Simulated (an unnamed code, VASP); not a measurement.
# Two plane-wave programs on CdSe

```
CELL_PARAMETERS angstrom
4.30214 0.00000 0.00000
-2.15107 3.72576 0.00000
0.00000 0.00000 7.02146
ATOMIC_POSITIONS crystal
Cd 0.33333 0.66667 0.00013
Cd 0.66667 0.33333 0.50013
Se 0.33333 0.66667 0.37587
Se 0.66667 0.33333 0.87587
```

Change from the starting cell: polar distortion scaled by 1.00.

Alike in both runs: task single point; functional LDA; k mesh 9 × 9 × 6; no spin polarisation.

|  | VASP | unnamed code |
| --- | --- | --- |
| version | VASP 6.6.1 | unnamed code |
| potentials or method | VASP PAW LDA potentials, release 64 (Cd, Se), cutoff 520 eV | scalar-relativistic, plane waves, PAW |
| occupations | gaussian, width 0.01 eV | fixed |
| valence electrons in the cell | 36 | 72 |

The unnamed code gave:

- gap on the k mesh at the Fermi level (eV): 0.39
- least direct gap on the mesh (eV): 0.39
- pressure (GPa): -2.0

Q: Which values does VASP return?

A: gap on the k mesh at the Fermi level (eV): 0.42; least direct gap on the mesh (eV): 0.42; pressure (GPa): -1.5.

LDA's correlation is that of Perdew and Zunger in VASP and of Perdew and Wang (1992) in the unnamed code. VASP's potentials hold 36 valence electrons a cell and the unnamed code's 72, so a difference there can come from the potentials and not from the codes.

How long it took:

- unnamed code: 9.3 s of wall time on 4 threads of an Intel Xeon 6975P-C (Granite Rapids), started by `dft run input.yaml --threads 4 --pin off --max-ram 10240MiB --backend cpu --events-out ev --progress --plain --runs-dir out`.

Each time is that of a single run on a host shared with other jobs, which can slow it. A run may also have computed things that aren't shown. The unnamed code was a development build.
